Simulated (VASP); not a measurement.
# Ge (Fm-3m) in VASP: notebook

Runs on Ge. Level: r2SCAN. Tasks: single point, relaxation of cell and atoms.

All numbers are computed with VASP 6.6.1; they aren't measurements. Logs are shortened: lines on timing, memory, paths and dates and some standing lists are left out, and cuts for length are marked.

## 1. The cell of the first run

Symmetry: Fm-3m, No. 225, cubic system. Conventional cell: a = 4.236 Å, b = 4.236 Å, c = 4.236 Å, α = 90.00°, β = 90.00°, γ = 90.00°. Ge (site symmetry m-3m) has 12 Ge at 3.00 Å within 3.9 Å.

## 2. Single point, r2SCAN

Contents of POSCAR:

```
Ge
1.0
    0.0000000000      2.1181318055      2.1181318055
    2.1181318055      0.0000000000      2.1181318055
    2.1181318055      2.1181318055      0.0000000000
Ge
1
Direct
    0.0000000000      0.0000000000      0.0000000000
```

Contents of INCAR.step1:

```
  PREC = Accurate
  ENCUT = 520
  ISMEAR = 0
  SIGMA = 0.1
  LREAL = False
  LASPH = True
  NELM = 100
  NBANDS = 13
  GGA = PE
  ALGO = Normal
  EDIFF = 1E-4
  LWAVE = True
  LCHARG = False
```

Contents of INCAR.step2:

```
  PREC = Accurate
  ENCUT = 520
  EDIFF = 1E-6
  ISMEAR = 0
  SIGMA = 0.1
  LREAL = False
  LASPH = True
  NELM = 100
  ALGO = Normal
  ISIF = 2
  LWAVE = False
  LCHARG = True
  METAGGA = R2SCAN
  LMIXTAU = True
  LELF = True
  LVHAR = True
  NBANDS = 13
  ISTART = 1
```

Contents of KPOINTS:

```
regular mesh
0
Gamma
  18 18 18
```

Potentials or basis: VASP PAW PBE potentials, release 64 (Ge_d).

Run with:

```bash
$ cat potpaw_PBE.64/Ge_d/POTCAR > POTCAR
$ cp INCAR.step1 INCAR
$ mpirun -np 1 vasp_std > vasp.out
$ cp INCAR.step2 INCAR
$ mpirun -np 1 vasp_std > vasp.out
```

OUTCAR:

```text
PREC = Accurate
   ENCUT = 520
   EDIFF = 1E-6
   ISMEAR = 0
   LREAL = False
   LASPH = True
   NELM = 100
   ISIF = 2
   METAGGA = R2SCAN
   ISTART = 1

 ion  position               nearest neighbor table
   1  0.000  0.000  0.000-

  LATTYP: Found a face centered cubic cell.
 ALAT       =     4.2362636110

  Lattice vectors:

 A1 = (   0.0000000000,   2.1181318055,   2.1181318055)
 A2 = (   2.1181318055,   0.0000000000,   2.1181318055)
 A3 = (   2.1181318055,   2.1181318055,   0.0000000000)

Analysis of symmetry for initial positions (statically):
=====================================================================
 Subroutine PRICEL returns:
 Original cell was already a primitive cell.

 Routine SETGRP: Setting up the symmetry group for a
 face centered cubic supercell.

 Subroutine GETGRP returns: Found 48 space group operations
 (whereof 48 operations were pure point group operations)
 out of a pool of 48 trial point group operations.

The static configuration has the point symmetry O_h .

Analysis of symmetry for dynamics (positions and initial velocities):
=====================================================================
 Subroutine PRICEL returns:
 Original cell was already a primitive cell.

 Routine SETGRP: Setting up the symmetry group for a
 face centered cubic supercell.

 Subroutine GETGRP returns: Found 48 space group operations
 (whereof 48 operations were pure point group operations)
 out of a pool of 48 trial point group operations.

The dynamic configuration has the point symmetry O_h .

 Subroutine INISYM returns: Found 48 space group operations
 (whereof 48 operations are pure point group operations),
 and found     1 'primitive' translations

----------------------------------------------------------------------------------------

                                     Primitive cell

  volume of cell :      19.0059

  direct lattice vectors                    reciprocal lattice vectors
     0.000000000  2.118131806  2.118131806    -0.236057076  0.236057076  0.236057076
     2.118131806  0.000000000  2.118131806     0.236057076 -0.236057076  0.236057076
     2.118131806  2.118131806  0.000000000     0.236057076  0.236057076 -0.236057076

  length of vectors
     2.995490726  2.995490726  2.995490726     0.408862849  0.408862849  0.408862849

  position of ions in fractional coordinates (direct lattice)
     0.000000000  0.000000000  0.000000000

  ion indices of the primitive-cell ions
   primitive index   ion index
                 1           1

----------------------------------------------------------------------------------------

 KPOINTS: regular mesh

Automatic generation of k-mesh.
 Grid dimensions read from file:
 generate k-points for:   18   18   18

 Generating k-lattice:

  Cartesian coordinates                     Fractional coordinates (reciprocal lattice)
    -0.013114282  0.013114282  0.013114282     0.055555556  0.000000000  0.000000000
     0.013114282 -0.013114282  0.013114282     0.000000000  0.055555556  0.000000000
     0.013114282  0.013114282 -0.013114282     0.000000000  0.000000000  0.055555556

  Length of vectors
     0.022714603  0.022714603  0.022714603

  Shift w.r.t. Gamma in fractional coordinates (k-lattice)
     0.000000000  0.000000000  0.000000000

 Subroutine IBZKPT returns following result:
 ===========================================

 Found    195 irreducible k-points:

 Following reciprocal coordinates:
            Coordinates               Weight
  0.000000  0.000000  0.000000      1.000000
  0.055556  0.000000  0.000000      8.000000
  0.111111  0.000000  0.000000      8.000000
  0.166667  0.000000  0.000000      8.000000
  0.222222  0.000000  0.000000      8.000000
  0.277778  0.000000  0.000000      8.000000
[... 16 lines left out ...]
 -0.277778  0.055556  0.000000     24.000000
 -0.222222  0.055556  0.000000     24.000000
 [... further k-points ...]
   k-points           NKPTS =    195   k-points in BZ     NKDIM =    195   number of bands    NBANDS=     13
   number of dos      NEDOS =    301   number of ions     NIONS =      1
   total plane-waves  NPLWV =  13824
   dimension x,y,z NGX =    24 NGY =   24 NGZ =   24
   dimension x,y,z NGXF=    48 NGYF=   48 NGZF=   48
   ions per type =               1
   NGX,Y,Z   is equivalent  to a cutoff of  13.32, 13.32, 13.32 a.u.
   NGXF,Y,Z  is equivalent  to a cutoff of  26.64, 26.64, 26.64 a.u.
 SYSTEM =  unknown system
   PREC   = accura    normal or accurate (medium, high low for compatibility)
   ISTART =      1    job   : 0-new  1-cont  2-samecut
   ICHARG =      0    charge: 1-file 2-atom 10-const
   ISPIN  =      1    spin polarized calculation?
   LNONCOLLINEAR =      F non collinear calculations
   LSORBIT =      F    spin-orbit coupling
   LASPH  =      T    aspherical Exc in radial PAW
   ENCUT  =  520.0 eV  38.22 Ry    6.18 a.u.   5.57  5.57  5.57*2*pi/ulx,y,z
   NELM   =    100;   NELMIN=  2; NELMDL=  0     # of ELM steps
   EDIFF  = 0.1E-05   stopping-criterion for ELM
   LREAL  =      F    real-space projection
   EDIFFG = 0.1E-04   stopping-criterion for IOM
   NSW    =      0    number of steps for IOM
   IBRION =     -1    ionic relax: 0-MD 1-quasi-New 2-CG
   NFREE  =      0    steps in history (QN), initial steepest desc. (CG)
   ISIF   =      2    stress and relaxation
   ISYM   =      2    0-nonsym 1-usesym 2-fastsym
   POTIM  = 0.5000    time-step for ionic-motion
   TEBEG  =    0.0;   TEEND  =   0.0 temperature during run
   PSTRESS=    0.0 pullay stress
   NELECT =      14.0000    total number of electrons
   NUPDOWN=      -1.0000    fix difference up-down
   EMIN   =  10.00;   EMAX   =-10.00  energy-range for DOS
   EFERMI =   0.00;   METHOD = LEGACY
   ISMEAR =     0;   SIGMA  =   0.10  broadening in eV -4-tet -1-fermi 0-gaus
   EFERMI_NEDOS =   21; number of points for ismear=-14 and -15
   IALGO  =     38    algorithm
   IMIX   =      4    mixing-type and parameters
     AMIX     =   0.40;   BMIX     =  1.00
     AMIX_MAG =   1.60;   BMIX_MAG =  1.00
  volume/ion in A,a.u.               =      19.01       128.26
  Fermi-wavevector in a.u.,A,eV,Ry     =   1.478500  2.793959 29.741804  2.185961
  Thomas-Fermi vector in A             =   2.592773
   LORBIT       =      0    0 simple, 1 ext, 2 COOP (PROOUT), +10 PAW based schemes
   METAGGA = R2SCAN    functional components
   LHFCALC =     F    Hartree Fock is set to
   AEXX    =    0.0000 exact exchange contribution
   IVDW    =     0    specifies the selected vdW correction
   LEPSILON=     F    determine dielectric tensor
   LRPA    =     F    only Hartree local field effects (RPA)
 non-spin polarized calculation
 Gauss-broadening in eV      SIGMA  =   0.10
  energy-cutoff  :      520.00
  volume of cell :       19.01
 maximum number of plane-waves:       532
   NGX = 11   NGY = 11   NGZ = 11

 number of electron      14.0000004 magnetization

 Free energy of the ion-electron system (eV)
  ---------------------------------------------------
  ext. energy  EPLUGINS =         0.00000000
  ---------------------------------------------------
  free energy    TOTEN  =       -13.29500827 eV

  energy without entropy =      -13.29160172  energy(sigma->0) =      -13.29330500

 E-fermi :   6.6438     XC(G=0): -12.4188

 val. band max:        6.6416641057   @ k =  -0.3333   0.3333   0.1667
 cond. band min:       6.6457974005   @ k =  -0.2222   0.1667   0.0556
 fundamental gap:      0.0041332948
 Fermi energy:         6.6437702888

 k-point     1 :       0.0000    0.0000    0.0000
  band No.  band energies     occupation
      1     -18.8643      2.00000
      2     -18.8643      2.00000
      3     -18.8642      2.00000
      4     -18.8122      2.00000
      5     -18.8122      2.00000
      6      -7.2012      2.00000
      7      16.0486      0.00000
      8      16.0489      0.00000
      9      16.0489      0.00000
     10      21.3196      0.00000
     11      21.3196      0.00000
     12      21.3197      0.00000
     13      22.5556      0.00000

 k-point     2 :       0.0556    0.0000    0.0000
  band No.  band energies     occupation
      1     -18.8642      2.00000
      2     -18.8625      2.00000
      3     -18.8625      2.00000
      4     -18.8123      2.00000
      5     -18.8123      2.00000
      6      -7.1201      2.00000
      7      15.2069      0.00000
      8      15.9159      0.00000
      9      15.9161      0.00000
     10      20.7262      0.00000
     11      21.5508      0.00000
     12      21.5508      0.00000
     13      23.8661      0.00000

 k-point     3 :       0.1111    0.0000    0.0000
  band No.  band energies     occupation
      1     -18.8642      2.00000
      2     -18.8580      2.00000
      3     -18.8580      2.00000
      4     -18.8121      2.00000
      5     -18.8121      2.00000
      6      -6.8768      2.00000
      7      13.3317      0.00000
      8      15.5859      0.00000
      9      15.5860      0.00000
     10      20.2128      0.00000
     11      22.1228      0.00000
     12      22.1229      0.00000
     13      25.4579      0.00000
[... 305 lines left out ...]
 k-point    23 :      -0.2778    0.0556    0.0000
  band No.  band energies     occupation
      1     -18.8655      2.00000
      2     -18.8516      2.00000
      3     -18.8503      2.00000
      4     -18.7960      2.00000
      5     -18.7840      2.00000
      6      -4.8324      2.00000
      7       6.2712      2.00000
      8      13.1045      0.00000
      9      14.8274      0.00000
     10      19.8954      0.00000
     11      21.0280      0.00000
     12      21.1012      0.00000
     13      24.6382      0.00000

 k-point    24 :      -0.2222    0.0556    0.0000
  band No.  band energies     occupation
      1     -18.8653      2.00000
      2     -18.8494      2.00000
      3     -18.8487      2.00000
      4     -18.8073      2.00000
      5     -18.7943      2.00000
      6      -5.6087      2.00000
      7       8.3245      0.00000
      8      13.3684      0.00000
      9      15.2498      0.00000
     10      19.9810      0.00000
     11      21.6522      0.00000
     12      22.0183      0.00000
     13      25.0501      0.00000

 [... further k-points ...]
[... 5 lines left out ...]
  --------------------------------------------------------------------------------------
  -------------------------------------------------------------------------------------
  Total       -0.0186565     -0.0186565     -0.0186565     -0.0000000     -0.0000000     -0.0000000
  in kB       -1.5727181     -1.5727181     -1.5727181     -0.0000000     -0.0000000     -0.0000000
  external PRESSURE =      -1.5727181 kB  Pullay stress =       0.0000000 kB

 VOLUME and BASIS-vectors are now :
 -----------------------------------------------------------------------------
  energy-cutoff  :      520.00
  volume of cell :       19.01
      direct lattice vectors                 reciprocal lattice vectors
     0.000000000  2.118131806  2.118131806    -0.236057076  0.236057076  0.236057076
     2.118131806  0.000000000  2.118131806     0.236057076 -0.236057076  0.236057076
     2.118131806  2.118131806  0.000000000     0.236057076  0.236057076 -0.236057076

 POSITION                                       TOTAL-FORCE (eV/Angst)
 -----------------------------------------------------------------------------------
      0.00000      0.00000      0.00000        -0.000000      0.000000      0.000000
 -----------------------------------------------------------------------------------
    total drift:                               -0.000000      0.000000      0.000000

  FREE ENERGIE OF THE ION-ELECTRON SYSTEM (eV)
  ---------------------------------------------------
  free  energy   TOTEN  =       -13.2950082718 eV

  energy  without entropy=      -13.2916017233  energy(sigma->0) =      -13.29330500
```

It took 92 s on 1 thread of Intel Xeon Platinum 8488C (Sapphire Rapids), shared host; peak memory 0.17 GiB.

What came out:

* Free energy: -13.2950 eV
* Pressure: -0.2 GPa
* Band gap on the k mesh: zero (band 7 reaches 16.05 eV, above the bottom of band 8 at 4.20 eV)

Levels at points of the mesh, in eV from the Fermi level:
| k point | band 3 | band 4 | band 5 | band 6 | band 7 | band 8 | band 9 | band 10 | band 11 | band 12 |
| --- | --- | --- | --- | --- | --- | --- | --- | --- | --- | --- |
| (0.00, 0.00, 0.00) | -25.51 | -25.46 | -25.46 | -13.84 | 9.40 | 9.41 | 9.41 | 14.68 | 14.68 | 14.68 |
| (0.50, 0.00, 0.00) | -25.50 | -25.41 | -25.41 | -8.26 | -5.84 | 7.20 | 7.20 | 12.84 | 13.32 | 13.32 |
| (0.50, 0.50, 0.00) | -25.41 | -25.39 | -25.39 | -5.74 | -4.61 | 2.72 | 2.72 | 6.97 | 7.05 | 29.63 |

Caveat: the PAW data sets were made with another functional, which shifts forces and pressure a little.

## 3. Relaxation of cell and atoms, r2SCAN

This run uses another cell than the first one, of 18.88 Å³/atom, 0.994 times its volume.

Contents of POSCAR:

```
Ge
1.0
    0.0000000000      2.1136142158      2.1136142158
    2.1136142158      0.0000000000      2.1136142158
    2.1136142158      2.1136142158      0.0000000000
Ge
1
Direct
    0.0000000000      0.0000000000      0.0000000000
```

Contents of INCAR.step1:

```
SYSTEM = Ge
PREC = Accurate
ENCUT = 600
ISMEAR = 0
SIGMA = 0.1
LREAL = .False.
LASPH = .True.
NELM = 100
GGA = PE
ALGO = Normal
EDIFF = 1E-4
LWAVE = .True.
LCHARG = .False.
```

Contents of INCAR.step2:

```
SYSTEM = Ge
PREC = Accurate
ENCUT = 600
EDIFF = 1E-6
ISMEAR = 0
SIGMA = 0.1
LREAL = .False.
LASPH = .True.
NELM = 100
ALGO = Normal
ISIF = 3
LWAVE = .False.
LCHARG = .False.
METAGGA = R2SCAN
LMIXTAU = .True.
IBRION = 2
NSW = 80
EDIFFG = -0.01
ISTART = 1
```

Contents of KPOINTS:

```
regular mesh
0
Gamma
  18 18 18
  0 0 0
```

Potentials or basis: VASP PAW PBE potentials, release 64 (Ge_d).

Run with:

```bash
$ cat potpaw_PBE.64/Ge_d/POTCAR > POTCAR
$ cp INCAR.step1 INCAR
$ mpirun -np 1 vasp_std > vasp.out
$ cp INCAR.step2 INCAR
$ mpirun -np 1 vasp_std > vasp.out
```

It took 4.1 min on 1 thread of Intel Xeon 6975P-C, shared host; peak memory 0.19 GiB.

Results (log left out):

| Item | Value |
| --- | --- |
| Free energy | -13.2954 eV |
| Relaxed volume | 19.00 Å³/atom |
| Relaxed cell | a = 2.995 Å, b = 2.995 Å, c = 2.995 Å, α = 60.00°, β = 60.00°, γ = 60.00° |
| Space group after relaxing (to 0.05 Å) | Fm-3m (No. 225) |
| Energy gained by relaxing | 0.1 meV/atom |
| Ionic steps | 2 |
| Pressure after relaxing | 0.0 GPa |
| Band gap on the k mesh | zero (band 7 reaches 16.06 eV, above the bottom of band 8 at 4.21 eV) |

Final structure:
```
Ge
1.0
     0.00000    2.11774    2.11774
     2.11774    0.00000    2.11774
     2.11774    2.11774    0.00000
Ge
1
Direct
  0.00000 0.00000 0.00000
```

Levels at points of the mesh, in eV from the Fermi level:
```
           k point  band 5  band 6  band 7  band 8  band 9  band 10
(0.00, 0.00, 0.00)  -25.46  -13.85    9.41    9.41    9.41    14.68
(0.50, 0.00, 0.00)  -25.41   -8.26   -5.85    7.20    7.20    12.85
(0.50, 0.50, 0.00)  -25.39   -5.74   -4.61    2.72    2.72     6.97
```

Caveat: the PAW data sets were made with another functional, which shifts forces and pressure a little.
